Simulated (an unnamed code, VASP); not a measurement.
Two plane-wave programs on Au

POSCAR

```
Au
1.0
    1.3671773232     -2.4760072259      0.0000000000
    1.3671773232      2.4760072259      0.0000000000
    0.0000000000      0.0000000000      5.2141724813
Au
2
Direct
    0.6653279700      0.3346720300      0.2500000000
    0.3346720300      0.6653279700      0.7500000000
```

Contents of INCAR.step1:

```
SYSTEM = Au
ALGO = Normal
EDIFF = 1E-4
ENCUT = 520
GGA = PE
ISMEAR = 0
LASPH = .TRUE.
LCHARG = .FALSE.
LREAL = .FALSE.
LWAVE = .TRUE.
NBANDS = 18
NELM = 60
PREC = Accurate
SIGMA = 0.15
```

File INCAR.step2:

```
SYSTEM = Au
ALGO = Normal
EDIFF = 1E-6
ENCUT = 520
ISIF = 2
ISMEAR = 0
ISTART = 1
LASPH = .TRUE.
LCHARG = .TRUE.
LELF = .TRUE.
LMIXTAU = .TRUE.
LREAL = .FALSE.
LVHAR = .TRUE.
LWAVE = .FALSE.
METAGGA = R2SCAN
NBANDS = 18
NELM = 60
PREC = Accurate
SIGMA = 0.15
```

File KPOINTS:

```
k-points
0
G
  22 22 12
  0 0 0
```

Input for the unnamed code:

```yaml
crystal:
  lattice:
    - [1.3671773232, -2.4760072259, 0.0]
    - [1.3671773232, 2.4760072259, 0.0]
    - [0.0, 0.0, 5.2141724813]
  atoms:
    - { symbol: Au, position: [0.66532797, 0.33467203, 0.25] }
    - { symbol: Au, position: [0.33467203, 0.66532797, 0.75] }
basis:
  ecutwfc: 500
kpoints:
  mp_grid: { grid: [22, 22, 12] }
hamiltonian:
  xc: r2scan
scf:
  occupations: { method: gaussian, width: 0.15 }
output:
  forces: true
  stress: true
  eigenvalues: true
```

Alike in both runs: task single point; functional r2SCAN; k mesh 22 × 22 × 12; occupations gaussian, width 0.15 eV; no spin polarisation.

|  | VASP | unnamed code |
| --- | --- | --- |
| version | VASP 6.6.1 | unnamed code |
| potentials or method | VASP PAW PBE potentials, release 64 (Au) | scalar-relativistic, plane waves, PAW |
| plane-wave cutoff (eV) | 520 | 500 |
| valence electrons in the cell | 22 | 38 |

The unnamed code gave:

```
gap on the k mesh at the Fermi level (eV)                     : none
pressure (GPa)                                                : 2.5
traceless stress, the component that is largest in VASP (GPa) : 6.65
```

Q: Which values does VASP return?

A: gap on the k mesh at the Fermi level (eV): none; pressure (GPa): 2.8; traceless stress, the component that is largest in VASP (GPa): 6.77.

VASP's potentials were made for PBE, not for r2SCAN. A gap of «none» marks a metal or a gap that the smearing closes. With one functional, cell and mesh, what is left measures potentials, basis and numerics. VASP's potentials hold 22 valence electrons a cell and the unnamed code's 38, so a difference there can come from the potentials and not from the codes.

Neither program's run includes spin-orbit coupling.

Cost of the runs:

|  | unnamed code | VASP |
| --- | --- | --- |
| wall time | 31 s | not given |
| run on | 1 thread | 1 core |
| processor | Intel Xeon 6975P-C (Granite Rapids) | Intel Xeon 6975P-C (Granite Rapids) |
| launch command | `dft run input.yaml --threads 1 --pin off --max-ram 2560MiB --backend cpu --events-out ev --progress --plain --runs-dir out` | `mpirun -np 1 vasp_std > vasp.out` |

Each time is that of a single run on a shared host, so it is rough. A time includes anything else that the run computed. The unnamed code was a development build. These times show the scale of the cost.
